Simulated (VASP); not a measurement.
The system is HgTe.

```
Hg Te
1.0
     0.00000    3.21450    3.21450
     3.21450    0.00000    3.21450
     3.21450    3.21450    0.00000
Hg Te
1 1
Direct
  0.00000 0.00000 0.00000
  0.75000 0.75000 0.75000
```

- Program: VASP 6.6.1
- Task: relaxation of cell and atoms
- Functional: PBE-based screened hybrid with 25 % exact exchange
- Potentials or basis: VASP PAW PBE potentials, release 64 (Hg, Te)
- Cutoff: 500 eV
- k mesh: 4 × 4 × 4
- Occupations: fermi-dirac, width 0.05 eV
- Spin: no spin polarisation

At the start: pressure 3.6 GPa; volume 33.22 Å³/atom.

Q: How do energy, volume and symmetry change on relaxing?

A: Over 3 steps the energy falls by 27.7 meV/atom and the volume is 35.86 Å³/atom (+8.0 %); space group F-43m (No. 216, to 0.1 Å) before and after.

Step by step:
| step | energy change (eV) | largest force (eV/Å) | pressure (GPa) | volume (Å³) |
| --- | --- | --- | --- | --- |
| 1 | 0.0000 | 0.0000 | 3.62 | 66.43 |
| 2 | -0.0480 | 0.0000 | -1.07 | 73.91 |
| 3 | -0.0555 | 0.0000 | 0.01 | 71.72 |

Final structure:
```cif
data_structure
_symmetry_space_group_name_H-M 'P 1'
_symmetry_Int_Tables_number 1
_cell_length_a 4.6636
_cell_length_b 4.6636
_cell_length_c 4.6636
_cell_angle_alpha 60.000
_cell_angle_beta 60.000
_cell_angle_gamma 60.000
_cell_volume 71.72
loop_
_atom_site_label
_atom_site_type_symbol
_atom_site_fract_x
_atom_site_fract_y
_atom_site_fract_z
_atom_site_occupancy
Hg1 Hg 0.00000 0.00000 0.00000 1
Te1 Te 0.75000 0.75000 0.75000 1
```

Caveat: the k points lie up to 0.41 Å⁻¹ apart in the final cell; the PAW data sets were made with another functional, which shifts forces and pressure a little.

The VASP run behind this (2 atoms in its input) needed 11 min (wall time) on 8 MPI ranks of Intel Xeon Platinum 8375C (Ice Lake). Launch command: `mpirun -np 8 vasp_std > vasp.out`. The host was shared with other jobs, which can slow a run.
